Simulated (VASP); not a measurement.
Runs of VASP 6.6.1 on SrO. The structure is that of space group P6_3/mmc (No. 194), or close to it. The cells are those of the table. 

| level | cell | smearing | gap on the mesh (eV) | pressure (GPa) |
| --- | --- | --- | --- | --- |
| PBE | a = 4.270, b = 4.270, c = 5.144 Å, angles 90.0, 90.0, 120.0°, 4 atoms | fermi-dirac 0.02 eV | 2.64 | 1.7 |
| r2SCAN | a = 4.270, b = 4.270, c = 5.247 Å, angles 90.0, 90.0, 120.0°, 4 atoms | gaussian 0.01 eV | 3.02 | -1.0 |
| r2SCAN | a = 4.270, b = 4.270, c = 5.144 Å, angles 90.0, 90.0, 120.0°, 4 atoms | gaussian 0.01 eV | 3.02 | 0.5 |
| r2SCAN | a = 4.441, b = 4.441, c = 5.048 Å, angles 90.0, 90.0, 120.0°, 4 atoms | gaussian 0.01 eV | 2.64 | (a) |
| PBE | a = 4.441, b = 4.441, c = 5.350 Å, angles 90.0, 90.0, 120.0°, 4 atoms | fermi-dirac 0.02 eV | 2.28 | (b) |

Alike in all rows: task single point; potentials or basis VASP PAW PBE potentials, release 64 (Sr_sv, O); no spin polarisation; k mesh 12 × 12 × 6; cutoff (eV) 520.

Estimate the missing entries.

(a) -2.8; (b) -5.3.

Caveats: the structure was generated, so it needn't be the stable form of SrO; the PAW data sets were made with another functional, which shifts forces and pressure a little (at least some runs); the stress differs along the axes, from -5 to 1 GPa (at least some runs); the cell stands under tension (at least some runs).

A k mesh can miss the band edges, and the runs leave out spin-orbit coupling on Sr.

Wall-clock times with 4 atoms in the input: PBE single point (2 runs), 65 to 71 s each; r2SCAN single point (3 runs), 2.7 to 3.8 min each. They ran on one MPI rank of Intel Xeon 6975P-C (Granite Rapids). Launch command: `mpirun -np 1 vasp_std > vasp.out`. The times give a sense of scale, and aren't a controlled comparison. The hosts were shared with other jobs, which can slow a run.
